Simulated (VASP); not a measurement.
# As in VASP: single point with PBE+D3(BJ)

Aim: the single point of As with PBE+D3(BJ).

Program: VASP 6.6.1. These are calculated values, not measurements. Logs are shortened: lines on timing, memory, paths and dates and some standing lists are left out, and cuts for length are marked.

### 1 The cell of the first run

The cell holds a sheet with vacuum, 4 atoms: a = 3.581 Å, b = 3.581 Å, c = 35.373 Å, α = 90.00°, β = 90.00°, γ = 120.00°.

### 2 Single point, PBE+D3(BJ)

File POSCAR:

```
As
1.0
    3.5808680682     -0.0000002750      0.0000000000
   -1.7904337959      3.1011228522      0.0000000000
    0.0000000000      0.0000000000     35.3725712000
As
4
Direct
    0.6666666667      0.3333333333      0.2404745926
    0.3333333333      0.6666666667      0.2010525464
    0.3333333333      0.6666666667      0.3249352524
    0.6666666667      0.3333333333      0.3643572986
```

File INCAR.step1:

```
SYSTEM = As
ALGO = Normal
DIPOL = 0.5 0.5 0.283
EDIFF = 1E-6
ENCUT = 400
GGA = PE
GGA_COMPAT = .False.
IDIPOL = 3
ISIF = 2
ISMEAR = 0
IVDW = 12
LASPH = .True.
LCHARG = .True.
LDIPOL = .True.
LORBIT = 11
LREAL = .False.
LWAVE = .False.
NBANDS = 18
NEDOS = 2001
NELM = 120
NELMDL = -8
PREC = Accurate
SIGMA = 0.02
```

File KPOINTS.step1:

```
k-points
0
Gamma
  9 9 1
  0 0 0
```

File INCAR.step2:

```
SYSTEM = As
ALGO = Normal
DIPOL = 0.5 0.5 0.283
EDIFF = 1E-6
ENCUT = 400
GGA = PE
GGA_COMPAT = .False.
ICHARG = 11
IDIPOL = 3
ISIF = 2
ISMEAR = -5
IVDW = 12
LASPH = .True.
LCHARG = .False.
LDIPOL = .True.
LORBIT = 11
LREAL = .False.
LWAVE = .False.
NEDOS = 2001
NELM = 120
NELMDL = -8
PREC = Accurate
SIGMA = 0.02
```

File KPOINTS.step2:

```
k-points
0
Gamma
  14 14 1
  0 0 0
```

Potentials or basis: VASP PAW PBE potentials, release 64 (As).

Started as:

```
cat potpaw_PBE.64/As/POTCAR > POTCAR
cp INCAR.step1 INCAR
cp KPOINTS.step1 KPOINTS
mpirun -np 1 vasp_std > vasp.out
cp INCAR.step2 INCAR
cp KPOINTS.step2 KPOINTS
mpirun -np 1 vasp_std > vasp.out
```

OUTCAR:

```text
SYSTEM = As
   EDIFF = 1E-6
   ENCUT = 400
   GGA = PE
   ICHARG = 11
   ISIF = 2
   ISMEAR = -5
   IVDW = 12
   LASPH = .True.
   LORBIT = 11
   LREAL = .False.
   NELM = 120
   NELMDL = -8
   PREC = Accurate
 IVDW          = 12

 ion  position               nearest neighbor table
   1  0.667  0.333  0.240-   2 2.49   2 2.49   2 2.49
   2  0.333  0.667  0.201-   1 2.49   1 2.49   1 2.49
   3  0.333  0.667  0.325-   4 2.49   4 2.49   4 2.49
   4  0.667  0.333  0.364-   3 2.49   3 2.49   3 2.49

  LATTYP: Found a hexagonal cell.
 ALAT       =     3.5808680682
 C/A-ratio  =     9.8782112399

  Lattice vectors:

 A1 = (   3.5808680682,  -0.0000002750,   0.0000000000)
 A2 = (  -1.7904337959,   3.1011228522,   0.0000000000)
 A3 = (   0.0000000000,   0.0000000000,  35.3725712000)

Analysis of symmetry for initial positions (statically):
=====================================================================
 Subroutine PRICEL returns:
 Original cell was already a primitive cell.

 Routine SETGRP: Setting up the symmetry group for a
 hexagonal supercell.

 Subroutine GETGRP returns: Found 12 space group operations
 (whereof  6 operations were pure point group operations)
 out of a pool of 24 trial point group operations.

The static configuration has the point symmetry C_3v.
 The point group associated with its full space group is D_3d.

Analysis of symmetry for dynamics (positions and initial velocities):
=====================================================================
 Subroutine PRICEL returns:
 Original cell was already a primitive cell.

 Routine SETGRP: Setting up the symmetry group for a
 hexagonal supercell.

 Subroutine GETGRP returns: Found 12 space group operations
 (whereof  6 operations were pure point group operations)
 out of a pool of 24 trial point group operations.

The dynamic configuration has the point symmetry C_3v.
 The point group associated with its full space group is D_3d.

 Subroutine INISYM returns: Found 12 space group operations
 (whereof  6 operations are pure point group operations),
 and found     1 'primitive' translations

----------------------------------------------------------------------------------------

                                     Primitive cell

  volume of cell :     392.8022

  direct lattice vectors                    reciprocal lattice vectors
     3.580868068 -0.000000275  0.000000000     0.279261907  0.161231908  0.000000000
    -1.790433796  3.101122852  0.000000000     0.000000025  0.322463860  0.000000000
     0.000000000  0.000000000 35.372571200     0.000000000  0.000000000  0.028270492

  length of vectors
     3.580868068  3.580868068 35.372571200     0.322463860  0.322463860  0.028270492

  position of ions in fractional coordinates (direct lattice)
     0.666666667  0.333333333  0.240474593
     0.333333333  0.666666667  0.201052546
     0.333333333  0.666666667  0.324935252
     0.666666667  0.333333333  0.364357299

  ion indices of the primitive-cell ions
   primitive index   ion index
                 1           1
                 2           2
                 3           3
                 4           4

----------------------------------------------------------------------------------------

 KPOINTS: k-points

Automatic generation of k-mesh.
 Grid dimensions read from file:
 generate k-points for:   14   14    1

 Generating k-lattice:

  Cartesian coordinates                     Fractional coordinates (reciprocal lattice)
     0.019947279  0.011516565  0.000000000     0.071428571 -0.000000000  0.000000000
     0.000000002  0.023033133  0.000000000     0.000000000  0.071428571  0.000000000
     0.000000000  0.000000000  0.028270492     0.000000000  0.000000000  1.000000000

  Length of vectors
     0.023033133  0.023033133  0.028270492

  Shift w.r.t. Gamma in fractional coordinates (k-lattice)
     0.000000000  0.000000000  0.000000000

 TETIRR: Found    105 inequivalent tetrahedra from     1176

 Subroutine IBZKPT returns following result:
 ===========================================

 Found     24 irreducible k-points:

 Following reciprocal coordinates:
            Coordinates               Weight
  0.000000  0.000000  0.000000      1.000000
  0.071429  0.000000  0.000000      6.000000
  0.142857 -0.000000  0.000000      6.000000
  0.214286 -0.000000  0.000000      6.000000
  0.285714 -0.000000  0.000000      6.000000
  0.357143 -0.000000  0.000000      6.000000
[... 16 lines left out ...]
  0.285714  0.285714  0.000000      6.000000
  0.357143  0.285714  0.000000      6.000000
   k-points           NKPTS =     24   k-points in BZ     NKDIM =     24   number of bands    NBANDS=     14
   number of dos      NEDOS =   2001   number of ions     NIONS =      4
   total plane-waves  NPLWV = 138240
   dimension x,y,z NGX =    24 NGY =   24 NGZ =  240
   dimension x,y,z NGXF=    48 NGYF=   48 NGZF=  480
   ions per type =               4
   NGX,Y,Z   is equivalent  to a cutoff of  11.14, 11.14, 11.28 a.u.
   NGXF,Y,Z  is equivalent  to a cutoff of  22.28, 22.28, 22.56 a.u.
 SYSTEM =  As
   PREC   = accura    normal or accurate (medium, high low for compatibility)
   ISTART =      0    job   : 0-new  1-cont  2-samecut
   ICHARG =     11    charge: 1-file 2-atom 10-const
   ISPIN  =      1    spin polarized calculation?
   LNONCOLLINEAR =      F non collinear calculations
   LSORBIT =      F    spin-orbit coupling
   LASPH  =      T    aspherical Exc in radial PAW
   ENCUT  =  400.0 eV  29.40 Ry    5.42 a.u.   5.84  5.84 57.68*2*pi/ulx,y,z
   NELM   =    120;   NELMIN=  2; NELMDL= -8     # of ELM steps
   EDIFF  = 0.1E-05   stopping-criterion for ELM
   LREAL  =      F    real-space projection
   EDIFFG = 0.1E-04   stopping-criterion for IOM
   NSW    =      0    number of steps for IOM
   IBRION =     -1    ionic relax: 0-MD 1-quasi-New 2-CG
   NFREE  =      0    steps in history (QN), initial steepest desc. (CG)
   ISIF   =      2    stress and relaxation
   ISYM   =      2    0-nonsym 1-usesym 2-fastsym
   POTIM  = 0.5000    time-step for ionic-motion
   TEBEG  =    0.0;   TEEND  =   0.0 temperature during run
   PSTRESS=    0.0 pullay stress
   NELECT =      20.0000    total number of electrons
   NUPDOWN=      -1.0000    fix difference up-down
   EMIN   =  10.00;   EMAX   =-10.00  energy-range for DOS
   EFERMI =   0.00;   METHOD = LEGACY
   ISMEAR =    -5;   SIGMA  =   0.02  broadening in eV -4-tet -1-fermi 0-gaus
   EFERMI_NEDOS =   21; number of points for ismear=-14 and -15
   IALGO  =     38    algorithm
   IMIX   =      4    mixing-type and parameters
     AMIX     =   0.40;   BMIX     =  1.00
     AMIX_MAG =   1.60;   BMIX_MAG =  1.00
  volume/ion in A,a.u.               =      98.20       662.69
  Fermi-wavevector in a.u.,A,eV,Ry     =   0.606774  1.146636  5.009318  0.368175
  Thomas-Fermi vector in A             =   1.660991
   LORBIT       =     11    0 simple, 1 ext, 2 COOP (PROOUT), +10 PAW based schemes
   GGA     = PE    functional components
   LHFCALC =     F    Hartree Fock is set to
   AEXX    =    0.0000 exact exchange contribution
   IVDW    =    12    specifies the selected vdW correction
   LEPSILON=     F    determine dielectric tensor
   LRPA    =     F    only Hartree local field effects (RPA)
 non-spin polarized calculation
 Fermi weights with tetrahedron method with Bloechl corrections
  energy-cutoff  :      400.00
  volume of cell :      392.80
 maximum number of plane-waves:      7172
 NGX is ok and might be reduce to    24

 number of electron      19.9999997 magnetization

 dipolmoment           0.000000      0.000000     -0.000052 electrons x Angstroem

 Free energy of the ion-electron system (eV)
  ---------------------------------------------------
  ext. energy  EPLUGINS =         0.00000000
  ---------------------------------------------------
  free energy    TOTEN  =       -18.61878555 eV

  energy without entropy =      -18.61878555  energy(sigma->0) =      -18.61878555

 E-fermi :  -2.6812     XC(G=0):  -2.6560

 val. band max:       -2.6833642437   @ k =   0.0714   0.0714   0.0000
 cond. band min:      -1.9859738209   @ k =   0.3571  -0.0000   0.0000
 fundamental gap:      0.6973904228
 Fermi energy:        -2.6812385495

 k-point     1 :       0.0000    0.0000    0.0000
  band No.  band energies     occupation
      1     -16.9195      2.00000
      2     -16.7437      2.00000
      3     -10.9549      2.00000
      4     -10.0124      2.00000
      5      -4.5764      2.00000
      6      -3.2719      2.00000
      7      -3.2719      2.00000
      8      -3.1448      2.00000
      9      -3.1448      2.00000
     10      -2.8654      2.00000
     11      -1.3029      0.00000
     12      -0.4975      0.00000
     13       0.2905      0.00000
     14       0.3116      0.00000

 k-point     2 :       0.0714    0.0000    0.0000
  band No.  band energies     occupation
      1     -16.8503      2.00000
      2     -16.6748      2.00000
      3     -10.9271      2.00000
      4     -10.0138      2.00000
      5      -4.5932      2.00000
      6      -3.9864      2.00000
      7      -3.8451      2.00000
      8      -3.4350      2.00000
      9      -3.3016      2.00000
     10      -2.7046      2.00000
[... 362 lines left out ...]
 k-point    24 :       0.3571    0.2857    0.0000
  band No.  band energies     occupation
      1     -13.5711      2.00000
      2     -13.4412      2.00000
      3     -12.9856      2.00000
      4     -12.8769      2.00000
      5      -7.7352      2.00000
      6      -7.5194      2.00000
      7      -5.9936      2.00000
      8      -5.5432      2.00000
      9      -5.0501      2.00000
     10      -4.6633      2.00000
     11      -1.8061      0.00000
     12      -0.6688      0.00000
     13       0.5580      0.00000
     14       0.8044      0.00000

------------------------ aborting loop because EDIFF is reached ----------------------------------------

 vacuum level on the upper side and lower side of the slab       (xc-potential included)        -0.007        -0.006

 Edisp (eV)   -1.12864

 E8    (eV) :    -0.4950

  FORCE on cell =-STRESS in cart. coord.  units (eV):
  Direction    XX          YY          ZZ          XY          YZ          ZX
  --------------------------------------------------------------------------------------
  -------------------------------------------------------------------------------------
  Total       0.12643     0.12643     0.23586     0.00000     0.00000     0.00000
  in kB       0.51569     0.51569     0.96205     0.00000     0.00000     0.00000
  external pressure =        0.66 kB  Pullay stress =        0.00 kB

 VOLUME and BASIS-vectors are now :
 -----------------------------------------------------------------------------
  energy-cutoff  :      400.00
  volume of cell :      392.80
      direct lattice vectors                 reciprocal lattice vectors
     3.580868068 -0.000000275  0.000000000     0.279261907  0.161231908  0.000000000
    -1.790433796  3.101122852  0.000000000     0.000000025  0.322463860  0.000000000
     0.000000000  0.000000000 35.372571200     0.000000000  0.000000000  0.028270492

 POSITION                                       TOTAL-FORCE (eV/Angst)
 -----------------------------------------------------------------------------------
      1.79043      1.03371      8.50620         0.000000     -0.000000      0.096564
      0.00000      2.06742      7.11175         0.000000      0.000000     -0.097541
      0.00000      2.06742     11.49380        -0.000000      0.000000     -0.096564
      1.79043      1.03371     12.88825        -0.000000      0.000000      0.097541
 -----------------------------------------------------------------------------------
    total drift:                                0.000000     -0.000000     -0.002358

  FREE ENERGIE OF THE ION-ELECTRON SYSTEM (eV)
  ---------------------------------------------------
  free  energy   TOTEN  =       -19.7474236758 eV

  energy  without entropy=      -19.7474236758  energy(sigma->0) =      -19.74742368

 vacuum level on the upper side and lower side of the slab         2.151         2.151

 total charge

# of ion       s       p       d       tot
------------------------------------------
    1        1.298   1.375   0.045   2.718
    2        1.295   1.380   0.043   2.718
    3        1.298   1.375   0.045   2.718
    4        1.295   1.380   0.043   2.718
--------------------------------------------------
tot          5.185   5.511   0.175  10.871
```

Wall time 2.7 min (1 thread of Intel Xeon (Emerald Rapids), shared host); peak memory 0.35 GiB.

Results:

| Quantity | Value |
| --- | --- |
| Valence electrons inside the program's atomic spheres | As 2.72 |
| Dispersion energy per atom | -0.282 eV |
